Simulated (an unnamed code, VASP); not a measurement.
# Hf5F: VASP beside the unnamed code

Contents of INCAR:

```
SYSTEM = Hf5F
ALGO = Normal ; EDIFF = 1E-7
EDIFFG = -0.04 ; ENCUT = 600
GGA = PE ; IBRION = 2
ISIF = 3 ; ISMEAR = 0
LASPH = .True. ; LCHARG = .False.
LREAL = .False. ; LWAVE = .False.
NELM = 60 ; NSW = 90
PREC = Accurate ; SIGMA = 0.1
```

Contents of KPOINTS:

```
k-points
0
Gamma
  4 4 4
  0 0 0
```

The input POSCAR:

```
Hf5F
1.0
    5.0540727900      0.0000000000      0.0000000000
    0.0000000000      5.0540727900      0.0000000000
    0.0000000000      0.0000000000      5.0540727900
Hf F
5 1
Direct
    0.3254794800      0.3254794800      0.3254794800
    0.6745205200      0.6745205200      0.3254794800
    0.6745205200      0.3254794800      0.6745205200
    0.3254794800      0.6745205200      0.6745205200
    0.0000000000      0.0000000000      0.0000000000
    0.5000000000      0.5000000000      0.5000000000
```

Input for the unnamed code:

```yaml
crystal:
  lattice:
    - [5.05407279, 0.0, 0.0]
    - [0.0, 5.05407279, 0.0]
    - [0.0, 0.0, 5.05407279]
  atoms:
    - { symbol: Hf, position: [0.32547948, 0.32547948, 0.32547948] }
    - { symbol: Hf, position: [0.67452052, 0.67452052, 0.32547948] }
    - { symbol: Hf, position: [0.67452052, 0.32547948, 0.67452052] }
    - { symbol: Hf, position: [0.32547948, 0.67452052, 0.67452052] }
    - { symbol: Hf, position: [0.0, 0.0, 0.0] }
    - { symbol: F, position: [0.5, 0.5, 0.5] }
basis:
  ecutwfc: 420
kpoints:
  mp_grid: { grid: [4, 4, 4] }
hamiltonian:
  xc: pbe
scf:
  occupations: { method: gaussian, width: 0.1 }
  lower_state_search: "off"
output:
  forces: true
  stress: true
  eigenvalues: true
relax:
  adjacent_minimum: "off"
  f_tol: 0.04
  max_steps: 70
  cell: { stress_tol: 0.4 }
```

Alike in both runs: task relaxation of cell and atoms; functional PBE; k mesh 4 × 4 × 4; occupations gaussian, width 0.1 eV; no spin polarisation.

|  | VASP | unnamed code |
| --- | --- | --- |
| version | VASP 6.6.1 | unnamed code |
| potentials or method | VASP PAW PBE potentials, release 64 (Hf_pv, F) | scalar-relativistic, plane waves, PAW |
| plane-wave cutoff (eV) | 600 | 420 |
| valence electrons in the cell | 57 | 137 |

VASP gave:

```
gap on the k mesh at the Fermi level, each at its own relaxed structure (eV)  : none
relaxed volume (Å³/atom)                                                      : 24.24
relaxed length of the cell vector where the two differ most in proportion (Å) : 5.259
```

**Question.** Estimate the unnamed code's values.

**Answer.** gap on the k mesh at the Fermi level, each at its own relaxed structure (eV): none; relaxed volume (Å³/atom): 24.50; relaxed length of the cell vector where the two differ most in proportion (Å): 5.278.

A gap of «none» marks a metal or a gap that the smearing closes. VASP's potentials hold 57 valence electrons a cell and the unnamed code's 137, so a difference there can come from the potentials and not from the codes.

Spin-orbit coupling is off throughout.

Cost of the runs:

|  | VASP | unnamed code |
| --- | --- | --- |
| wall time | not given | 127 s |
| run on | 1 core | 1 thread |
| processor | Intel Xeon 6975P-C (Granite Rapids) | Arm Neoverse V1 |
| launch command | `mpirun -np 1 vasp_std > vasp.out` | `dft run input.yaml --threads 1 --pin off --max-ram 2560MiB --backend cpu --events-out ev --progress --plain --runs-dir out` |

Each time is that of a single run on a shared host, so it is rough. The unnamed code's time covers its whole relaxation, of 9 steps. The unnamed code was a development build. These times show the scale of the cost.
